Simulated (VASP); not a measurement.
Crystal: Cu.

```
CELL_PARAMETERS angstrom
0.00000 1.78872 1.78872
1.78872 0.00000 1.78872
1.78872 1.78872 0.00000
ATOMIC_POSITIONS crystal
Cu 0.00000 0.00000 0.00000
```

* Program: VASP 6.6.1
* Task: relaxation of cell and atoms
* Functional: PBE
* Potentials or basis: VASP PAW PBE potentials, release 64 (Cu)
* Cutoff: 600 eV
* k mesh: 18 × 18 × 18
* Occupations: fermi-dirac, width 1 eV
* Spin: no spin polarisation

At the start: pressure 18.0 GPa; volume 11.45 Å³/atom.

**Question.** How do energy, volume and symmetry change on relaxing?

**Answer.** Over 5 steps the energy falls by 80.1 meV/atom and the volume is 13.09 Å³/atom (+14.3 %); space group Fm-3m (No. 225, to 0.1 Å) before and after.

Step by step:
| step | energy change (eV) | largest force (eV/Å) | pressure (GPa) | volume (Å³) |
| --- | --- | --- | --- | --- |
| 1 | 0.0000 | 0.0000 | 17.99 | 11.45 |
| 2 | -0.0722 | 0.0000 | -3.83 | 13.71 |
| 3 | -0.0801 | 0.0000 | 0.11 | 13.07 |
| 4 | -0.0801 | 0.0000 | -0.13 | 13.11 |
| 5 | -0.0801 | 0.0000 | 0.02 | 13.09 |

Final structure:
```
Cu
1.0
     0.00000    1.87040    1.87040
     1.87040    0.00000    1.87040
     1.87040    1.87040    0.00000
Cu
1
Direct
  0.00000 0.00000 0.00000
```

Caveat: so wide a smearing shifts energies and pressures.

The PBE cell relaxation behind this took 89 s of wall time on one MPI rank of Intel Xeon 8481C. The command was `mpirun -np 1 vasp_std > vasp.out`. The host was shared, so the time is rough.
